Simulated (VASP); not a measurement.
**GaSb: single point with PBE+D3(BJ)**

The system is GaSb, a slab with vacuum.

```xyz
4
Lattice="4.3492 0.0000 0.0000 -2.1746 3.7665 0.0000 0.0000 0.0000 18.9103" Properties=species:S:1:pos:R:3 pbc="T T T"
Ga    0.0000    2.5110    5.3768
Ga    2.1746    2.5110    8.7625
Sb    2.1746    1.2555    4.5000
Sb    0.0000    3.7665    7.8460
```

This cell differs from its parent crystal: layers slid over each other, then relaxed in part.

```json
{
  "Program": "VASP 6.6.1",
  "Task": "single point",
  "Functional": "PBE",
  "Dispersion": "D3(BJ)",
  "Potentials or basis": "VASP PAW PBE potentials, release 64 (Ga_d, Sb)",
  "Cutoff": "400 eV",
  "k mesh": "6 × 6 × 1",
  "Occupations": "gaussian, width 0.05 eV",
  "Spin": "no spin polarisation",
  "Dipole correction": "yes",
  "Further INCAR settings": "ALGO = Normal; EDIFF = 1e-06; NBANDS = 26; NELMDL = -8"
}
```

```
Largest force              : 0.405 eV/Å
Band gap on the k mesh     : 0.05 eV (least direct gap 0.19 eV)
Dispersion energy per atom : -0.229 eV
```

Forces on the atoms (eV/Å):
```
Ga   0.000 -0.214  0.011
Ga   0.000  0.320  0.015
Sb   0.000  0.299 -0.013
Sb   0.000 -0.405 -0.014
```

Levels at points of the mesh, in eV from the valence-band top:
```tsv
k point	band 16	band 17	band 18	band 19	band 20	band 21
(0.00, 0.00, 0.00)	-0.61	-0.34	-0.20	0.72	0.95	1.96
(0.50, 0.00, 0.00)	-1.98	-1.54	-0.43	0.05	1.33	1.82
(0.00, 0.50, 0.00)	-2.14	-1.60	-1.23	0.83	1.28	1.87
```

Wall time 2.2 min on 1 thread of Intel Xeon 8481C, with other jobs on the host, peak memory 0.33 GiB.

Caveat: the cell differs from its parent crystal (layers slid over each other, then relaxed in part); semilocal functionals underestimate gaps, and a narrow one can read as zero; spin-orbit coupling is left out, which moves the levels of the heavy elements.
